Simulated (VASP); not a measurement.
# Ga3As4Se (P3m1) in VASP: relaxation of shape and atoms at fixed volume with PBE

Aim: the relaxation of shape and atoms at fixed volume of Ga3As4Se with PBE.

All numbers are computed with VASP 6.6.1; they aren't measurements. Logs are shortened: lines on timing, memory, paths and dates and some standing lists are left out, and cuts for length are marked.

## 1. The cell of the first run

Symmetry: P3m1, No. 156, trigonal system. The conventional cell has a = 3.989 Å, b = 3.989 Å, c = 14.419 Å, α = 90.00°, β = 90.00°, γ = 120.00°. Within 3.2 Å of Ga (site symmetry 3m) lie 1 As at 2.45 Å and 3 Se at 2.51 Å. Ga (site symmetry 3m) has 4 As at 2.45 to 2.46 Å within 3.2 Å. Within 3.2 Å of Ga (site symmetry 3m) lie 4 As at 2.45 to 2.49 Å. As (site symmetry 3m) has 4 Ga at 2.45 Å within 3.2 Å. As (site symmetry 3m) has 4 Ga at 2.45 to 2.46 Å within 3.2 Å. Within 3.3 Å of As (site symmetry 3m) lie 1 Ga at 2.49 Å and 3 As at 2.53 Å. As (site symmetry 3m) has 3 As at 2.53 Å within 3.3 Å. Within 3.3 Å of Se (site symmetry 3m) lie 3 Ga at 2.51 Å.

## 2. Relaxation of shape and atoms at fixed volume, PBE (24.84 Å³/atom)

INCAR reads:

```
PREC = Accurate
ENCUT = 600
EDIFF = 1E-6
ISMEAR = 0
SIGMA = 0.1
LREAL = F
LASPH = T
NELM = 100
ALGO = Normal
ISIF = 4
LWAVE = F
LCHARG = F
GGA = PE
IBRION = 2
NSW = 50
EDIFFG = -0.01
```

KPOINTS reads:

```
Automatic mesh
0
Gamma
  12 12 2
```

POSCAR reads:

```
Ga3As4Se
1.0
    3.9892082345      0.0000000000      0.0000000000
   -1.9946041173      3.4547556720      0.0000000000
    0.0000000000      0.0000000000     14.4191131887
Ga As Se
3 4 1
Direct
    0.3333333333      0.6666666667      0.0728165258
    0.6666666667      0.3333333333      0.3009584468
    0.0000000000      0.0000000000      0.5298147948
    0.3333333333      0.6666666667      0.2424509153
    0.6666666667      0.3333333333      0.4716376780
    0.0000000000      0.0000000000      0.7027854909
    0.3333333333      0.6666666667      0.7745670246
    0.0000000000      0.0000000000      0.0029691240
```

Potentials or basis: VASP PAW PBE potentials, release 64 (Ga_d, As, Se).

On the command line:

```
> cat potpaw_PBE.64/Ga_d/POTCAR potpaw_PBE.64/As/POTCAR potpaw_PBE.64/Se/POTCAR > POTCAR
> mpirun -np 1 vasp_std > vasp.out
```

OUTCAR:

```text
PREC = Accurate
   ENCUT = 600
   EDIFF = 1E-6
   ISMEAR = 0
   LREAL = F
   LASPH = T
   NELM = 100
   ISIF = 4
   GGA = PE
   IBRION = 2
   NSW = 50
   EDIFFG = -0.01

 ion  position               nearest neighbor table
   1  0.333  0.667  0.073-   4 2.45   8 2.51   8 2.51   8 2.51
   2  0.667  0.333  0.301-   4 2.45   4 2.45   4 2.45   5 2.46
   3  0.000  0.000  0.530-   5 2.45   5 2.45   5 2.45   6 2.49
   4  0.333  0.667  0.242-   1 2.45   2 2.45   2 2.45   2 2.45
   5  0.667  0.333  0.472-   3 2.45   3 2.45   3 2.45   2 2.46
   6  0.000  0.000  0.703-   3 2.49   7 2.53   7 2.53   7 2.53
   7  0.333  0.667  0.775-   6 2.53   6 2.53   6 2.53
   8  0.000  0.000  0.003-   1 2.51   1 2.51   1 2.51

  LATTYP: Found a hexagonal cell.
 ALAT       =     3.9892082345
 C/A-ratio  =     3.6145300874

  Lattice vectors:

 A1 = (   3.9892082345,   0.0000000000,   0.0000000000)
 A2 = (  -1.9946041173,   3.4547556720,   0.0000000000)
 A3 = (   0.0000000000,   0.0000000000,  14.4191131887)

Analysis of symmetry for initial positions (statically):
=====================================================================
 Subroutine PRICEL returns:
 Original cell was already a primitive cell.

 Routine SETGRP: Setting up the symmetry group for a
 hexagonal supercell.

 Subroutine GETGRP returns: Found  6 space group operations
 (whereof  6 operations were pure point group operations)
 out of a pool of 24 trial point group operations.

The static configuration has the point symmetry C_3v.

Analysis of symmetry for dynamics (positions and initial velocities):
=====================================================================
 Subroutine PRICEL returns:
 Original cell was already a primitive cell.

 Routine SETGRP: Setting up the symmetry group for a
 hexagonal supercell.

 Subroutine GETGRP returns: Found  6 space group operations
 (whereof  6 operations were pure point group operations)
 out of a pool of 24 trial point group operations.

The dynamic configuration has the point symmetry C_3v.

 Subroutine INISYM returns: Found  6 space group operations
 (whereof  6 operations are pure point group operations),
 and found     1 'primitive' translations

----------------------------------------------------------------------------------------
[... 124 lines left out ...]
     AMIX     =   0.40;   BMIX     =  1.00
     AMIX_MAG =   1.60;   BMIX_MAG =  1.00
  volume/ion in A,a.u.               =      24.84       167.63
  Fermi-wavevector in a.u.,A,eV,Ry     =   1.127972  2.131558 17.310984  1.272321
  Thomas-Fermi vector in A             =   2.264660
   LORBIT       =      0    0 simple, 1 ext, 2 COOP (PROOUT), +10 PAW based schemes
   GGA     = PE    functional components
   LHFCALC =     F    Hartree Fock is set to
   AEXX    =    0.0000 exact exchange contribution
   IVDW    =     0    specifies the selected vdW correction
   LEPSILON=     F    determine dielectric tensor
   LRPA    =     F    only Hartree local field effects (RPA)
 conjugate gradient relaxation of ions
 non-spin polarized calculation
 Gauss-broadening in eV      SIGMA  =   0.10
  energy-cutoff  :      600.00
  volume of cell :      198.72
 maximum number of plane-waves:      6672
 NGX is ok and might be reduce to    32

--------------------------------------- Ionic step        1  -------------------------------------------

 number of electron      64.9999997 magnetization

 Free energy of the ion-electron system (eV)
  ---------------------------------------------------
  ext. energy  EPLUGINS =         0.00000000
  ---------------------------------------------------
  free energy    TOTEN  =       -32.70149896 eV

  energy without entropy =      -32.69214375  energy(sigma->0) =      -32.69682135

------------------------ aborting loop because EDIFF is reached ----------------------------------------

  FORCE on cell =-STRESS in cart. coord.  units (eV):
  Direction    XX          YY          ZZ          XY          YZ          ZX
  --------------------------------------------------------------------------------------
  -------------------------------------------------------------------------------------
  Total        2.4360843      2.4360843      2.0982133     -0.0000000      0.0000000      0.0000000
  in kB       19.6408509     19.6408509     16.9167772     -0.0000000      0.0000000      0.0000000
  external PRESSURE =      18.7328263 kB  Pullay stress =       0.0000000 kB
[... 107 lines left out ...]
  FREE ENERGIE OF THE ION-ELECTRON SYSTEM (eV)
  ---------------------------------------------------
  free  energy   TOTEN  =       -32.7055283579 eV

  energy  without entropy=      -32.6962646003  energy(sigma->0) =      -32.70089648

[... ionic steps 4 to 13 ...]

--------------------------------------- Ionic step       14  -------------------------------------------

 number of electron      65.0000009 magnetization

------------------------ aborting loop because EDIFF is reached ----------------------------------------
[... 79 lines left out ...]
--------------------------------------- Ionic step       16  -------------------------------------------

 number of electron      65.0000008 magnetization

 Free energy of the ion-electron system (eV)
  ---------------------------------------------------
  ext. energy  EPLUGINS =         0.00000000
  ---------------------------------------------------
  free energy    TOTEN  =       -32.72700335 eV

  energy without entropy =      -32.71930517  energy(sigma->0) =      -32.72315426

 E-fermi :   4.2505     XC(G=0):  -9.1804

 val. band max:        4.2302906729   @ k =   0.0000   0.0000   0.0000
 cond. band min:       4.2998740470   @ k =   0.1667   0.0833   0.0000
 fundamental gap:      0.0695833741
 Fermi energy:         4.2505423833

 k-point     1 :       0.0000    0.0000    0.0000
  band No.  band energies     occupation
      1     -11.9096      2.00000
      2     -11.8734      2.00000
      3     -11.8734      2.00000
      4     -11.8112      2.00000
      5     -11.8112      2.00000
      6     -11.5722      2.00000
[... 997 lines left out ...]
     38       6.8097      0.00000
     39       6.8434      0.00000

 [... further k-points ...]

------------------------ aborting loop because EDIFF is reached ----------------------------------------

  FORCE on cell =-STRESS in cart. coord.  units (eV):
  Direction    XX          YY          ZZ          XY          YZ          ZX
  --------------------------------------------------------------------------------------
  -------------------------------------------------------------------------------------
  Total        0.9011556      0.9011556      0.9304291     -0.0000000      0.0000000      0.0000000
  in kB        7.2655375      7.2655375      7.5015548     -0.0000000      0.0000000      0.0000000
  external PRESSURE =       7.3442099 kB  Pullay stress =       0.0000000 kB
[... 23 lines left out ...]
  FREE ENERGIE OF THE ION-ELECTRON SYSTEM (eV)
  ---------------------------------------------------
  free  energy   TOTEN  =       -32.7270033474 eV

  energy  without entropy=      -32.7193051699  energy(sigma->0) =      -32.72315426

 reached required accuracy - stopping structural energy minimisation
```

Wall time 54 min (1 thread of Intel Xeon Platinum 8488C (Sapphire Rapids), shared host); peak memory 0.58 GiB.

Results:

```yaml
Free_energy: -32.7270 eV
Energy_gained_by_relaxing: 3.2 meV/atom
Ionic_steps: 16
Pressure_after_relaxing: 0.7 GPa
Largest_force_after_relaxing: 0.008 eV/Å
Band_gap_on_the_k_mesh: zero (an odd number of electrons rules out a gap without spin polarisation)
```

Forces on the atoms (eV/Å):
```
Ga   0.000  0.000 -0.005
Ga   0.000  0.000 -0.003
Ga   0.000  0.000  0.008
As   0.000  0.000 -0.001
As   0.000  0.000  0.004
As   0.000  0.000 -0.004
As   0.000  0.000  0.005
Se   0.000  0.000 -0.005
```

The path:
| step | energy change (eV) | largest force (eV/Å) | pressure (GPa) | volume (Å³) |
| --- | --- | --- | --- | --- |
| 1 | 0.0000 | 0.1984 | 1.87 | 198.72 |
| 2 | -0.0031 | 0.1398 | 1.78 | 198.72 |
| 3 | -0.0040 | 0.1800 | 1.69 | 198.72 |
| 4 | -0.0063 | 0.1717 | 1.63 | 198.72 |
| 5 | -0.0103 | 0.1475 | 1.44 | 198.72 |
| 6 | -0.0107 | 0.1514 | 1.36 | 198.72 |
| 7 | -0.0135 | 0.1231 | 1.27 | 198.72 |
| 8 | -0.0177 | 0.1604 | 1.04 | 198.72 |
| 9 | -0.0214 | 0.0955 | 0.97 | 198.72 |
| 10 | -0.0248 | 0.0480 | 0.85 | 198.72 |
| 11 | -0.0250 | 0.0498 | 0.81 | 198.72 |
| 12 | -0.0252 | 0.0530 | 0.75 | 198.72 |
| 13 | -0.0253 | 0.0274 | 0.77 | 198.72 |
| 14 | -0.0254 | 0.0163 | 0.74 | 198.72 |
| 15 | -0.0255 | 0.0165 | 0.76 | 198.72 |
| 16 | -0.0255 | 0.0083 | 0.73 | 198.72 |

Final structure:
```
Ga As Se
1.0
     4.01358    0.00000    0.00000
    -2.00679    3.47587    0.00000
     0.00000    0.00000   14.24451
Ga As Se
3 4 1
Direct
  0.33333 0.66667 0.06632
  0.66667 0.33333 0.29937
  0.00000 0.00000 0.53290
  0.33333 0.66667 0.23950
  0.66667 0.33333 0.47344
  0.00000 0.00000 0.70924
  0.33333 0.66667 0.78345
  0.00000 0.00000 0.99378
```

Caveat: this functional lacks dispersion, which binds layers or chains, so the pressure and a relaxed spacing across them are unreliable; an odd number of electrons without spin polarisation forces a metal; a magnetic or distorted state may lie lower.

The gap in the log of VASP goes by the Fermi energy; the results here count the filled bands.